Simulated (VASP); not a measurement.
# Zr in VASP: single point with PBEsol+D3(BJ)

Aim: the single point of Zr with PBEsol+D3(BJ).

All numbers are computed with VASP 6.6.1; they aren't measurements. Logs are shortened: lines on timing, memory, paths and dates and some standing lists are left out, and cuts for length are marked.

## Step 1: The cell of the first run

The cell holds a slab with vacuum, 3 atoms: a = 3.124 Å, b = 3.124 Å, c = 25.070 Å, α = 90.00°, β = 90.00°, γ = 120.00°.

## Step 2: Single point, PBEsol+D3(BJ)

INCAR reads:

```
PREC     = Accurate       # precision mode
ENCUT    = 400            # plane-wave cutoff, eV
EDIFF    = 1E-6           # SCF threshold, eV
ISMEAR   = 1              # smearing method
SIGMA    = 0.1            # smearing width, eV
LREAL    = F              # projectors in reciprocal space
LASPH    = T              # aspherical terms in the spheres
NELM     = 120            # most SCF steps
ALGO     = Normal         # electronic algorithm
ISIF     = 2              # what is computed and relaxed
LWAVE    = F              # write WAVECAR
LCHARG   = T              # write CHGCAR
LDIPOL   = T            
IDIPOL   = 3            
DIPOL    = 0.5 0.5 0.378
GGA      = PS             # functional
IVDW     = 12             # dispersion correction
LELF     = T              # ELF
LVHAR    = T            
LVACPOTAV= T            
NBANDS   = 25             # bands
GGA_COMPAT= F            
NELMDL   = -8
```

KPOINTS reads:

```
Automatic mesh
0
Gamma
  12 12 1
```

POSCAR reads:

```
Zr
1.0
    3.1238467834      0.0000000000      0.0000000000
   -1.5619233917      2.7053306720      0.0000000000
    0.0000000000      0.0000000000     25.0698154913
Zr
3
Direct
    0.3333333333      0.6666666667      0.2792202441
    0.6666666667      0.3333333333      0.3755672195
    0.3333333333      0.6666666667      0.4778845312
```

Potentials or basis: VASP PAW PBE potentials, release 64 (Zr_sv).

On the command line:

```sh
$ cat potpaw_PBE.64/Zr_sv/POTCAR > POTCAR
$ mpirun -np 1 vasp_std > vasp.out
```

OUTCAR:

```text
PREC = Accurate
   ENCUT = 400
   EDIFF = 1E-6
   ISMEAR = 1
   LREAL = F
   LASPH = T
   NELM = 120
   ISIF = 2
   GGA = PS
   IVDW = 12
   NELMDL = -8
 IVDW          = 12

 ion  position               nearest neighbor table
   1  0.333  0.667  0.279-   2 3.01   2 3.01   2 3.01
   2  0.667  0.333  0.376-   1 3.01   1 3.01   1 3.01   3 3.14   3 3.14   3 3.14
   3  0.333  0.667  0.478-   2 3.14   2 3.14   2 3.14

  LATTYP: Found a hexagonal cell.
 ALAT       =     3.1238467834
 C/A-ratio  =     8.0253025291

  Lattice vectors:

 A1 = (   3.1238467834,   0.0000000000,   0.0000000000)
 A2 = (  -1.5619233917,   2.7053306720,   0.0000000000)
 A3 = (   0.0000000000,   0.0000000000,  25.0698154913)

Analysis of symmetry for initial positions (statically):
=====================================================================
 Subroutine PRICEL returns:
 Original cell was already a primitive cell.

 Routine SETGRP: Setting up the symmetry group for a
 hexagonal supercell.

 Subroutine GETGRP returns: Found  6 space group operations
 (whereof  6 operations were pure point group operations)
 out of a pool of 24 trial point group operations.

The static configuration has the point symmetry C_3v.

Analysis of symmetry for dynamics (positions and initial velocities):
=====================================================================
 Subroutine PRICEL returns:
 Original cell was already a primitive cell.

 Routine SETGRP: Setting up the symmetry group for a
 hexagonal supercell.

 Subroutine GETGRP returns: Found  6 space group operations
 (whereof  6 operations were pure point group operations)
 out of a pool of 24 trial point group operations.

The dynamic configuration has the point symmetry C_3v.

 Subroutine INISYM returns: Found  6 space group operations
 (whereof  6 operations are pure point group operations),
 and found     1 'primitive' translations

----------------------------------------------------------------------------------------

                                     Primitive cell

  volume of cell :     211.8660

  direct lattice vectors                    reciprocal lattice vectors
     3.123846783  0.000000000  0.000000000     0.320118133  0.184820290  0.000000000
    -1.561923392  2.705330672  0.000000000     0.000000000  0.369640580  0.000000000
     0.000000000  0.000000000 25.069815491     0.000000000  0.000000000  0.039888606

  length of vectors
     3.123846783  3.123846783 25.069815491     0.369640580  0.369640580  0.039888606

  position of ions in fractional coordinates (direct lattice)
     0.333333333  0.666666667  0.279220244
     0.666666667  0.333333333  0.375567219
     0.333333333  0.666666667  0.477884531

  ion indices of the primitive-cell ions
   primitive index   ion index
                 1           1
                 2           2
                 3           3

----------------------------------------------------------------------------------------

 KPOINTS: Automatic mesh

Automatic generation of k-mesh.
 Grid dimensions read from file:
 generate k-points for:   12   12    1

 Generating k-lattice:

  Cartesian coordinates                     Fractional coordinates (reciprocal lattice)
     0.026676511  0.015401691  0.000000000     0.083333333 -0.000000000  0.000000000
     0.000000000  0.030803382  0.000000000     0.000000000  0.083333333  0.000000000
     0.000000000  0.000000000  0.039888606     0.000000000  0.000000000  1.000000000

  Length of vectors
     0.030803382  0.030803382  0.039888606

  Shift w.r.t. Gamma in fractional coordinates (k-lattice)
     0.000000000  0.000000000  0.000000000

 Subroutine IBZKPT returns following result:
 ===========================================

 Found     19 irreducible k-points:

 Following reciprocal coordinates:
            Coordinates               Weight
  0.000000  0.000000  0.000000      1.000000
  0.083333 -0.000000  0.000000      6.000000
  0.166667 -0.000000  0.000000      6.000000
  0.250000 -0.000000  0.000000      6.000000
  0.333333 -0.000000  0.000000      6.000000
  0.416667 -0.000000  0.000000      6.000000
[... 11 lines left out ...]
  0.333333  0.250000  0.000000     12.000000
  0.333333  0.333333  0.000000      2.000000
   k-points           NKPTS =     19   k-points in BZ     NKDIM =     19   number of bands    NBANDS=     25
   number of dos      NEDOS =    301   number of ions     NIONS =      3
   total plane-waves  NPLWV =  67200
   dimension x,y,z NGX =    20 NGY =   20 NGZ =  168
   dimension x,y,z NGXF=    40 NGYF=   40 NGZF=  336
   ions per type =               3
   NGX,Y,Z   is equivalent  to a cutoff of  10.64, 10.64, 11.14 a.u.
   NGXF,Y,Z  is equivalent  to a cutoff of  21.29, 21.29, 22.28 a.u.
 SYSTEM =  unknown system
   PREC   = accura    normal or accurate (medium, high low for compatibility)
   ISTART =      0    job   : 0-new  1-cont  2-samecut
   ICHARG =      2    charge: 1-file 2-atom 10-const
   ISPIN  =      1    spin polarized calculation?
   LNONCOLLINEAR =      F non collinear calculations
   LSORBIT =      F    spin-orbit coupling
   LASPH  =      T    aspherical Exc in radial PAW
   ENCUT  =  400.0 eV  29.40 Ry    5.42 a.u.   5.09  5.09 40.88*2*pi/ulx,y,z
   NELM   =    120;   NELMIN=  2; NELMDL= -8     # of ELM steps
   EDIFF  = 0.1E-05   stopping-criterion for ELM
   LREAL  =      F    real-space projection
   EDIFFG = 0.1E-04   stopping-criterion for IOM
   NSW    =      0    number of steps for IOM
   IBRION =     -1    ionic relax: 0-MD 1-quasi-New 2-CG
   NFREE  =      0    steps in history (QN), initial steepest desc. (CG)
   ISIF   =      2    stress and relaxation
   ISYM   =      2    0-nonsym 1-usesym 2-fastsym
   POTIM  = 0.5000    time-step for ionic-motion
   TEBEG  =    0.0;   TEEND  =   0.0 temperature during run
   PSTRESS=    0.0 pullay stress
   NELECT =      36.0000    total number of electrons
   NUPDOWN=      -1.0000    fix difference up-down
   EMIN   =  10.00;   EMAX   =-10.00  energy-range for DOS
   EFERMI =   0.00;   METHOD = LEGACY
   ISMEAR =     1;   SIGMA  =   0.10  broadening in eV -4-tet -1-fermi 0-gaus
   EFERMI_NEDOS =   21; number of points for ismear=-14 and -15
   IALGO  =     38    algorithm
   IMIX   =      4    mixing-type and parameters
     AMIX     =   0.40;   BMIX     =  1.00
     AMIX_MAG =   1.60;   BMIX_MAG =  1.00
  volume/ion in A,a.u.               =      70.62       476.58
  Fermi-wavevector in a.u.,A,eV,Ry     =   0.906752  1.713513 11.186703  0.822199
  Thomas-Fermi vector in A             =   2.030478
   LORBIT       =      0    0 simple, 1 ext, 2 COOP (PROOUT), +10 PAW based schemes
   GGA     = PS    functional components
   LHFCALC =     F    Hartree Fock is set to
   AEXX    =    0.0000 exact exchange contribution
   IVDW    =    12    specifies the selected vdW correction
   LEPSILON=     F    determine dielectric tensor
   LRPA    =     F    only Hartree local field effects (RPA)
 non-spin polarized calculation
 Methfessel and Paxton  Order N= 1 SIGMA  =   0.10
  energy-cutoff  :      400.00
  volume of cell :      211.87
 maximum number of plane-waves:      3875
   NGX = 11   NGY = 11   NGZ = 81

 dipolmoment           0.000000      0.000000      0.007038 electrons x Angstroem

 number of electron      36.0000000 magnetization

 dipolmoment           0.000000      0.000000     -0.007247 electrons x Angstroem

 Free energy of the ion-electron system (eV)
  ---------------------------------------------------
  ext. energy  EPLUGINS =         0.00000000
  ---------------------------------------------------
  free energy    TOTEN  =       -25.34894707 eV

  energy without entropy =      -25.34498684  energy(sigma->0) =      -25.34762699

 E-fermi :   0.0083     XC(G=0):  -4.3426

 val. band max:        0.0061130959   @ k =   0.5000  -0.0000   0.0000
 cond. band min:       0.0231499500   @ k =   0.0833  -0.0000   0.0000
 fundamental gap:      0.0170368541
 Fermi energy:         0.0083351571

 k-point     1 :       0.0000    0.0000    0.0000
  band No.  band energies     occupation
      1     -48.5774      2.00000
      2     -48.5472      2.00000
      3     -48.0991      2.00000
      4     -27.0096      2.00000
      5     -26.6986      2.00000
      6     -26.1260      2.00000
[... 17 lines left out ...]
     24       1.5481     -0.00000
     25       1.5481     -0.00000

 k-point     2 :       0.0833   -0.0000    0.0000
  band No.  band energies     occupation
      1     -48.5686      2.00000
      2     -48.5382      2.00000
      3     -48.0914      2.00000
      4     -26.9895      2.00000
      5     -26.6947      2.00000
      6     -26.1951      2.00000
[... 17 lines left out ...]
     24       1.5171     -0.00000
     25       1.7249     -0.00000

 k-point     3 :       0.1667   -0.0000    0.0000
  band No.  band energies     occupation
      1     -48.5443      2.00000
      2     -48.5136      2.00000
      3     -48.0704      2.00000
      4     -26.9353      2.00000
      5     -26.6890      2.00000
      6     -26.3797      2.00000
[... 17 lines left out ...]
     24       1.7910     -0.00000
     25       2.2311      0.00000

 k-point     4 :       0.2500   -0.0000    0.0000
  band No.  band energies     occupation
      1     -48.5112      2.00000
      2     -48.4795      2.00000
      3     -48.0416      2.00000
      4     -26.8748      2.00000
      5     -26.7057      2.00000
      6     -26.6003      2.00000
[... 17 lines left out ...]
     24       2.4663      0.00000
     25       2.7114      0.00000
[... 337 lines left out ...]
 k-point    17 :       0.2500    0.2500    0.0000
  band No.  band energies     occupation
      1     -48.4446      2.00000
      2     -48.4100      2.00000
      3     -47.9834      2.00000
      4     -26.9485      2.00000
      5     -26.8835      2.00000
      6     -26.7829      2.00000
[... 17 lines left out ...]
     24       3.1218      0.00000
     25       3.3353      0.00000

 k-point    18 :       0.3333    0.2500    0.0000
  band No.  band energies     occupation
      1     -48.4324      2.00000
      2     -48.3971      2.00000
      3     -47.9727      2.00000
      4     -26.9503      2.00000
      5     -26.9017      2.00000
      6     -26.7771      2.00000
[... 17 lines left out ...]
     24       3.6153      0.00000
     25       3.7340      0.00000

 k-point    19 :       0.3333    0.3333    0.0000
  band No.  band energies     occupation
      1     -48.4279      2.00000
      2     -48.3924      2.00000
      3     -47.9688      2.00000
      4     -26.8732      2.00000
      5     -26.8170      2.00000
      6     -26.7676      2.00000
[... 17 lines left out ...]
     24       3.7191      0.00000
     25       3.8225      0.00000

------------------------ aborting loop because EDIFF is reached ----------------------------------------

 Edisp (eV)   -1.16803

 E8    (eV) :    -0.8815

  FORCE on cell =-STRESS in cart. coord.  units (eV):
  Direction    XX          YY          ZZ          XY          YZ          ZX
  --------------------------------------------------------------------------------------
  -------------------------------------------------------------------------------------
  Total      -1.61528    -1.61528    -0.02461     0.00000     0.00000     0.00000
  in kB     -12.21507   -12.21507    -0.18608     0.00000     0.00000     0.00000
  external pressure =       -8.21 kB  Pullay stress =        0.00 kB

 VOLUME and BASIS-vectors are now :
 -----------------------------------------------------------------------------
  energy-cutoff  :      400.00
  volume of cell :      211.87
      direct lattice vectors                 reciprocal lattice vectors
     3.123846783  0.000000000  0.000000000     0.320118133  0.184820290  0.000000000
    -1.561923392  2.705330672  0.000000000     0.000000000  0.369640580  0.000000000
     0.000000000  0.000000000 25.069815491     0.000000000  0.000000000  0.039888606

 POSITION                                       TOTAL-FORCE (eV/Angst)
 -----------------------------------------------------------------------------------
     -0.00000      1.80355      7.00000         0.000000      0.000000     -0.258535
      1.56192      0.90178      9.41540         0.000000      0.000000      0.459855
     -0.00000      1.80355     11.98048        -0.000000     -0.000000     -0.201320
 -----------------------------------------------------------------------------------
    total drift:                                0.000000     -0.000000      0.000056

  FREE ENERGIE OF THE ION-ELECTRON SYSTEM (eV)
  ---------------------------------------------------
  free  energy   TOTEN  =       -26.5169802009 eV

  energy  without entropy=      -26.5130199762  energy(sigma->0) =      -26.51566013

 vacuum level on the upper side and lower side of the slab         4.284         4.439
```

Run time: 2.8 min. Hardware: 1 thread of Intel Xeon 8481C, shared host; peak memory 0.27 GiB.

Results:

```
Free energy                : -26.5170 eV
Largest force              : 0.460 eV/Å
Band gap on the k mesh     : zero (bands 18 and 19 overlap by 1.04 eV)
Dispersion energy per atom : -0.389 eV
```

Forces in eV/Å, atoms in the order of the input:
```
Zr   0.000  0.000 -0.259
Zr   0.000  0.000  0.460
Zr   0.000  0.000 -0.201
```

Caveat: the PAW data sets were made with another functional, which shifts forces and pressure a little.
